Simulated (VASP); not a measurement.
# Ta (Im-3m) in VASP: single point with r2SCAN+rVV10

Aim: the single point of Ta with r2SCAN+rVV10.

Program: VASP 6.6.1. These are calculated values, not measurements. Logs are shortened: lines on timing, memory, paths and dates and some standing lists are left out, and cuts for length are marked.

## Step 1: The cell of the first run

It takes space group Im-3m (No. 229, cubic). Conventional cell: a = 3.295 Å, b = 3.295 Å, c = 3.295 Å, α = 90.00°, β = 90.00°, γ = 90.00°. Within 3.8 Å of Ta (site symmetry m-3m) lie 14 Ta at 2.85 to 3.29 Å.

## Step 2: Single point, r2SCAN+rVV10

File POSCAR:

```
Ta
1.0
   -1.6473422867      1.6473422867      1.6473422867
    1.6473422867     -1.6473422867      1.6473422867
    1.6473422867      1.6473422867     -1.6473422867
Ta
1
Direct
    0.0000000000      0.0000000000      0.0000000000
```

File INCAR.step1:

```
SYSTEM = Ta
PREC = Accurate ; ENCUT = 550
ISMEAR = 0 ; SIGMA = 0.1
LREAL = .FALSE. ; LASPH = .TRUE.
NELM = 120 ; NBANDS = 12
GGA = PE ; ALGO = Normal
EDIFF = 1E-5 ; LWAVE = .TRUE.
LCHARG = .FALSE. ; GGA_COMPAT = .FALSE.
```

File INCAR.step2:

```
SYSTEM = Ta
PREC = Accurate ; ENCUT = 550
EDIFF = 1E-6 ; ISMEAR = 0
SIGMA = 0.1 ; LREAL = .FALSE.
LASPH = .TRUE. ; NELM = 120
ALGO = Normal ; ISIF = 2
LWAVE = .FALSE. ; LCHARG = .FALSE.
METAGGA = R2SCAN ; LMIXTAU = .TRUE.
LUSE_VDW = .TRUE. ; IVDW_NL = 2
BPARAM = 11.95 ; CPARAM = 0.0093
NBANDS = 12 ; ISTART = 1
GGA_COMPAT = .FALSE.
```

File KPOINTS:

```
regular mesh
0
G
  18 18 18
  0 0 0
```

Potentials or basis: VASP PAW PBE potentials, release 64 (Ta_pv).

The run is started by

```sh
$ cat potpaw_PBE.64/Ta_pv/POTCAR > POTCAR
$ cp INCAR.step1 INCAR
$ mpirun -np 1 vasp_std > vasp.out
$ cp INCAR.step2 INCAR
$ mpirun -np 1 vasp_std > vasp.out
```

OUTCAR:

```text
SYSTEM = Ta
   PREC = Accurate
   ENCUT = 550
   EDIFF = 1E-6
   ISMEAR = 0
   LREAL = .FALSE.
   LASPH = .TRUE.
   NELM = 120
   ISIF = 2
   METAGGA = R2SCAN
   IVDW_NL = 2
   BPARAM = 11.95
   ISTART = 1

 ion  position               nearest neighbor table
   1  0.000  0.000  0.000-

  LATTYP: Found a body centered cubic cell.
 ALAT       =     3.2946845734

  Lattice vectors:

 A1 = (  -1.6473422867,   1.6473422867,   1.6473422867)
 A2 = (   1.6473422867,  -1.6473422867,   1.6473422867)
 A3 = (   1.6473422867,   1.6473422867,  -1.6473422867)

Analysis of symmetry for initial positions (statically):
=====================================================================
 Subroutine PRICEL returns:
 Original cell was already a primitive cell.

 Routine SETGRP: Setting up the symmetry group for a
 body centered cubic supercell.

 Subroutine GETGRP returns: Found 48 space group operations
 (whereof 48 operations were pure point group operations)
 out of a pool of 48 trial point group operations.

The static configuration has the point symmetry O_h .

Analysis of symmetry for dynamics (positions and initial velocities):
=====================================================================
 Subroutine PRICEL returns:
 Original cell was already a primitive cell.

 Routine SETGRP: Setting up the symmetry group for a
 body centered cubic supercell.

 Subroutine GETGRP returns: Found 48 space group operations
 (whereof 48 operations were pure point group operations)
 out of a pool of 48 trial point group operations.

The dynamic configuration has the point symmetry O_h .

 Subroutine INISYM returns: Found 48 space group operations
 (whereof 48 operations are pure point group operations),
 and found     1 'primitive' translations

----------------------------------------------------------------------------------------

                                     Primitive cell

  volume of cell :      17.8818

  direct lattice vectors                    reciprocal lattice vectors
    -1.647342287  1.647342287  1.647342287     0.000000000  0.303519192  0.303519192
     1.647342287 -1.647342287  1.647342287     0.303519192  0.000000000  0.303519192
     1.647342287  1.647342287 -1.647342287     0.303519192  0.303519192  0.000000000

  length of vectors
     2.853280538  2.853280538  2.853280538     0.429240958  0.429240958  0.429240958
[... 85 lines left out ...]
   ISIF   =      2    stress and relaxation
   ISYM   =      2    0-nonsym 1-usesym 2-fastsym
   POTIM  = 0.5000    time-step for ionic-motion
   TEBEG  =    0.0;   TEEND  =   0.0 temperature during run
   PSTRESS=    0.0 pullay stress
   NELECT =      11.0000    total number of electrons
   NUPDOWN=      -1.0000    fix difference up-down
   EMIN   =  10.00;   EMAX   =-10.00  energy-range for DOS
   EFERMI =   0.00;   METHOD = LEGACY
   ISMEAR =     0;   SIGMA  =   0.10  broadening in eV -4-tet -1-fermi 0-gaus
   EFERMI_NEDOS =   21; number of points for ismear=-14 and -15
   IALGO  =     38    algorithm
   IMIX   =      4    mixing-type and parameters
     AMIX     =   0.40;   BMIX     =  1.00
     AMIX_MAG =   1.60;   BMIX_MAG =  1.00
  volume/ion in A,a.u.               =      17.88       120.67
  Fermi-wavevector in a.u.,A,eV,Ry     =   1.392308  2.631080 26.375175  1.938521
  Thomas-Fermi vector in A             =   2.516063
   LORBIT       =      0    0 simple, 1 ext, 2 COOP (PROOUT), +10 PAW based schemes
   METAGGA = R2SCAN    functional components
   LHFCALC =     F    Hartree Fock is set to
   AEXX    =    0.0000 exact exchange contribution
   IVDW_NL    =     2    kernel type
   BPARAM     =11.9500
   IVDW    =     0    specifies the selected vdW correction
   LEPSILON=     F    determine dielectric tensor
   LRPA    =     F    only Hartree local field effects (RPA)
 non-spin polarized calculation
 Gauss-broadening in eV      SIGMA  =   0.10
  energy-cutoff  :      550.00
  volume of cell :       17.88
 maximum number of plane-waves:       541
 NGX is ok and might be reduce to    24

 number of electron      11.0000002 magnetization

 Free energy of the ion-electron system (eV)
  ---------------------------------------------------
  ext. energy  EPLUGINS =         0.00000000
  ---------------------------------------------------
  free energy    TOTEN  =       -48.41058414 eV

  energy without entropy =      -48.40515068  energy(sigma->0) =      -48.40786741

 E-fermi :   5.3740     XC(G=0): -13.8312

 val. band max:        5.3561950001   @ k =  -0.3889   0.5000   0.0556
 cond. band min:       5.3785727459   @ k =   0.3333   0.1111   0.0000
 fundamental gap:      0.0223777458
 Fermi energy:         5.3740463668

 k-point     1 :       0.0000    0.0000    0.0000
  band No.  band energies     occupation
      1     -28.7967      2.00000
      2     -28.7967      2.00000
      3     -28.7967      2.00000
      4      -2.9973      2.00000
      5       6.2193      0.00000
      6       6.2193      0.00000
      7       6.2193      0.00000
      8       9.7352      0.00000
      9       9.7352      0.00000
     10      17.5355      0.00000
     11      21.1734      0.00000
     12      21.1734      0.00000
[... 331 lines left out ...]
 k-point    24 :       0.3889    0.1111    0.0000
  band No.  band energies     occupation
      1     -29.9855      2.00000
      2     -29.2364      2.00000
      3     -28.8607      2.00000
      4       1.1837      2.00000
      5       3.9032      2.00000
      6       5.9523      0.00000
      7       9.4509      0.00000
      8      10.8159      0.00000
      9      13.6526      0.00000
     10      17.4841      0.00000
     11      17.6899      0.00000
     12      19.0521      0.00000

 [... further k-points ...]

------------------------ aborting loop because EDIFF is reached ----------------------------------------

  FORCE on cell =-STRESS in cart. coord.  units (eV):
  Direction    XX          YY          ZZ          XY          YZ          ZX
  --------------------------------------------------------------------------------------
  -------------------------------------------------------------------------------------
  Total        0.1504599      0.1504599      0.1504599      0.0000000     -0.0000000      0.0000000
  in kB       13.4809268     13.4809268     13.4809268      0.0000000     -0.0000000      0.0000000
  external PRESSURE =      13.4809268 kB  Pullay stress =       0.0000000 kB

 VOLUME and BASIS-vectors are now :
 -----------------------------------------------------------------------------
  energy-cutoff  :      550.00
  volume of cell :       17.88
      direct lattice vectors                 reciprocal lattice vectors
    -1.647342287  1.647342287  1.647342287     0.000000000  0.303519192  0.303519192
     1.647342287 -1.647342287  1.647342287     0.303519192  0.000000000  0.303519192
     1.647342287  1.647342287 -1.647342287     0.303519192  0.303519192  0.000000000

 POSITION                                       TOTAL-FORCE (eV/Angst)
 -----------------------------------------------------------------------------------
      0.00000      0.00000      0.00000         0.000000     -0.000000     -0.000000
 -----------------------------------------------------------------------------------
    total drift:                               -0.000000      0.000000      0.000000

  FREE ENERGIE OF THE ION-ELECTRON SYSTEM (eV)
  ---------------------------------------------------
  free  energy   TOTEN  =       -48.4105841450 eV

  energy  without entropy=      -48.4051506792  energy(sigma->0) =      -48.40786741
```

OSZICAR.step1:

```text
N       E                     dE             d eps       ncg     rms          rms(c)
DAV:   1     0.621785335313E+02    0.62179E+02   -0.63459E+03  4696   0.917E+02
DAV:   2    -0.112342155883E+02   -0.73413E+02   -0.71557E+02  5212   0.249E+02
DAV:   3    -0.122623405455E+02   -0.10281E+01   -0.10201E+01  5512   0.276E+01
DAV:   4    -0.122650845964E+02   -0.27441E-02   -0.27439E-02  5228   0.156E+00
DAV:   5    -0.122650947429E+02   -0.10146E-04   -0.10145E-04  5544   0.887E-02    0.136E+01
DAV:   6    -0.119164901516E+02    0.34860E+00   -0.27836E-01  5464   0.573E+00    0.667E+00
DAV:   7    -0.118114973868E+02    0.10499E+00   -0.25303E-01  5448   0.507E+00    0.388E-01
DAV:   8    -0.118107124433E+02    0.78494E-03   -0.80768E-03  5052   0.735E-01    0.130E-01
DAV:   9    -0.118106872537E+02    0.25190E-04   -0.12190E-04  5500   0.120E-01    0.267E-02
DAV:  10    -0.118106802086E+02    0.70451E-05   -0.36057E-06  3136   0.213E-02
   1 F= -.11810680E+02 E0= -.11807662E+02  d E =-.603545E-02
```

Wall time 83 s (1 thread of Intel Xeon 8481C, shared host); peak memory 0.24 GiB.

What came out:

- Free energy: -48.4106 eV
- Pressure: 1.3 GPa
- Band gap on the k mesh: zero (an odd number of electrons rules out a gap without spin polarisation)

Caveat: the PAW data sets were made with another functional, which shifts forces and pressure a little; spin-orbit coupling is left out, which moves the levels of the heavy elements.

The gap in the log of VASP goes by the Fermi energy; the results here count the filled bands.